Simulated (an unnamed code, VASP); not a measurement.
This is a calculation of Tl for the unnamed code.

File input.yaml:

```yaml
crystal:
  lattice:
    - [3.456, 0.0, 0.0]
    - [-1.728, 2.9929837955, 0.0]
    - [0.0, 0.0, 5.525]
  atoms:
    - { symbol: Tl, position: [0.6666666667, 0.3333333333, 0.75] }
    - { symbol: Tl, position: [0.3333333333, 0.6666666667, 0.25] }
hamiltonian:
  xc: pbe
  pseudopotentials: { kind: paw_fr }
magnetization:
  noncollinear: true
  spin_orbit: true
kpoints:
  mp_grid: { grid: [9, 9, 5] }
scf:
  occupations: { method: methfessel_paxton, width: 0.01 }
output:
  forces: true
  stress: true
  eigenvalues: true
  efg: {}
```

Potentials or basis: unnamed-code PAW.

The run is started by

```sh
$ dft run input.yaml --threads 1 --pin off --max-ram 2560MiB --backend cpu --events-out ev --progress --plain --runs-dir out
```

Set up the same calculation for VASP 6.6.1. Potentials there: VASP PAW PBE potentials, release 64 (Tl_d).

As run (the cutoff follows the program's own potentials):

Contents of INCAR:

```
PREC     = Accurate       # precision mode
ENCUT    = 520            # plane-wave cutoff, eV
EDIFF    = 1E-8           # SCF threshold, eV
ISMEAR   = 1              # smearing method
SIGMA    = 0.01           # smearing width, eV
LREAL    = F              # projectors in reciprocal space
LASPH    = T              # aspherical terms in the spheres
NELM     = 150            # most SCF steps
ALGO     = Fast           # electronic algorithm
ISIF     = 2              # what is computed and relaxed
LWAVE    = F              # write WAVECAR
LCHARG   = F              # write CHGCAR
MAGMOM   = 0 0 0 0 0 0    # initial moments
LORBIT   = 11             # projections on sites
LSORBIT  = T              # spin-orbit coupling
GGA_COMPAT= F            
LORBMOM  = T            
GGA      = PE             # functional
LEFG     = T            
NBANDS   = 38             # bands
```

KPOINTS

```
regular mesh
0
Gamma
  9 9 5
```

POSCAR

```
Tl
1.0
    3.4560000000      0.0000000000      0.0000000000
   -1.7280000000      2.9929837955      0.0000000000
    0.0000000000      0.0000000000      5.5250000000
Tl
2
Direct
    0.6666666667      0.3333333333      0.7500000000
    0.3333333333      0.6666666667      0.2500000000
```

Potentials or basis: VASP PAW PBE potentials, release 64 (Tl_d).

Command:

```console
$ cat potpaw_PBE.64/Tl_d/POTCAR > POTCAR
$ mpirun -np 1 vasp_ncl > vasp.out
```

Both were run:

|  | VASP | unnamed code | unnamed code less VASP |
| --- | --- | --- | --- |
| pressure (GPa) | 3.0 | 2.8 | -0.14 |
| traceless stress, the component that is largest in VASP (GPa) | 0.53 | 0.76 | +0.228 |
| size of Vzz on the site where it differs most (V/Å²) | 17.4 | 31.1 | +13.75 |

Run times:

|  | unnamed code | VASP |
| --- | --- | --- |
| wall time | 5.6 s | not given |
| run on | 1 thread | 1 core |
| processor | Intel Xeon Platinum 8581C (Emerald Rapids) | Intel Xeon Platinum 8259CL (Skylake/Cascade Lake) |
| launch command | `dft run input.yaml --threads 1 --pin off --max-ram 2560MiB --backend cpu --events-out ev --progress --plain --runs-dir out` | `mpirun -np 1 vasp_ncl > vasp.out` |

Each run was timed once on a shared host, so it is rough. A time includes anything else that the run computed. The unnamed code was a development build.
